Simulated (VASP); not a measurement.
Wanted: the native input for a VASP 6.6.1 run.

* Task: single point
* Functional: PBE
* Potentials or basis: VASP PAW PBE potentials, release 64 (In_d, P)
* Cutoff: 500 eV
* k mesh: 3 × 3 × 3
* Occupations: methfessel-paxton, width 0.1 eV
* Spin: no spin polarisation
* Dipole correction: no
* Further INCAR settings: ALGO = Normal; EDIFF = 1e-06; NBANDS = 16

The structure of InP lies in POSCAR:

```
InP
1.0
    0.0000000000      2.9305000000      2.9305000000
    2.9305000000      0.0000000000      2.9305000000
    2.9305000000      2.9305000000      0.0000000000
In P
1 1
Direct
    0.0039135269      0.0019362194     -0.0071984631
    0.2354923519      0.2428222919      0.2766848999
```

The input as run:

INCAR

```
ALGO     = Normal         # electronic algorithm
EDIFF    = 1E-6           # SCF threshold, eV
ENCUT    = 500            # plane-wave cutoff, eV
GGA      = PE             # functional
GGA_COMPAT= False        
ISIF     = 2              # what is computed and relaxed
ISMEAR   = 1              # smearing method
LASPH    = True           # aspherical terms in the spheres
LCHARG   = True           # write CHGCAR
LELF     = True           # ELF
LREAL    = False          # projectors in reciprocal space
LVHAR    = True         
LWAVE    = False          # write WAVECAR
NBANDS   = 16             # bands
NELM     = 120            # most SCF steps
PREC     = Accurate       # precision mode
SIGMA    = 0.1            # smearing width, eV
```

KPOINTS

```
k-points
0
Gamma
  3 3 3
```

Potentials or basis: VASP PAW PBE potentials, release 64 (In_d, P).

Launch:

```sh
$ cat potpaw_PBE.64/In_d/POTCAR potpaw_PBE.64/P/POTCAR > POTCAR
$ mpirun -np 1 vasp_std > vasp.out
```

It gave:

- Pressure: 4.5 GPa
- Largest force: 1.187 eV/Å
- Band gap on the k mesh: 0.53 eV, direct

Caveat: the k points lie up to 0.62 Å⁻¹ apart; spin-orbit coupling is left out, which moves the levels of the heavy elements; forces of over 1 eV/Å act on the atoms, so gaps and moduli don't describe the material at rest.

Wall time 9.3 s on 1 thread of Intel(R) Xeon(R) 6975P-C (Granite Rapids), with other jobs on the host, peak memory 0.16 GiB.
